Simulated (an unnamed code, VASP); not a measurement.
**Nb in VASP and in the unnamed code**

```xyz
1
Lattice="-1.6557 1.6557 1.6557 1.6557 -1.6557 1.6557 1.6557 1.6557 -1.6557" Properties=species:S:1:pos:R:3 pbc="T T T"
Nb    0.0000    0.0000    0.0000
```

Alike in both runs: task single point; functional LDA; k mesh 14 × 14 × 14; occupations gaussian, width 0.05 eV; no spin polarisation.

|  | VASP | unnamed code |
| --- | --- | --- |
| version | VASP 6.6.1 | unnamed code |
| potentials or method | VASP PAW LDA potentials, release 64 (Nb_sv) | scalar-relativistic, plane waves, PAW |
| plane-wave cutoff (eV) | 520 | 420 |
| valence electrons in the cell | 13 | 13 |

The unnamed code gave:

```
gap on the k mesh at the Fermi level (eV) : none
pressure (GPa)                            : -9.9
```

**Question.** What did VASP give for the same quantities?

**Answer.** gap on the k mesh at the Fermi level (eV): none; pressure (GPa): -10.0.

LDA's correlation is that of Perdew and Zunger in VASP and of Perdew and Wang (1992) in the unnamed code. A gap of «none» marks a metal or a gap that the smearing closes. The unnamed code's warnings: optics on partly filled bands.

Time and hardware:

|  | VASP | unnamed code |
| --- | --- | --- |
| wall time | not given | 5 s |
| run on | 1 core | 8 threads |
| processor | Intel Xeon 6975P-C (Granite Rapids) | Intel Xeon Platinum 8488C (Sapphire Rapids) |
| launch command | `mpirun -np 1 vasp_std > vasp.out` | `dft run input.yaml --threads 8 --pin off --max-ram 24576MiB --backend cpu --events-out ev --progress --plain --runs-dir out` |

Each time is that of a single run on a shared host, so it is rough. A run may also have computed things that aren't shown. The unnamed code was a development build. These times show the scale of the cost.
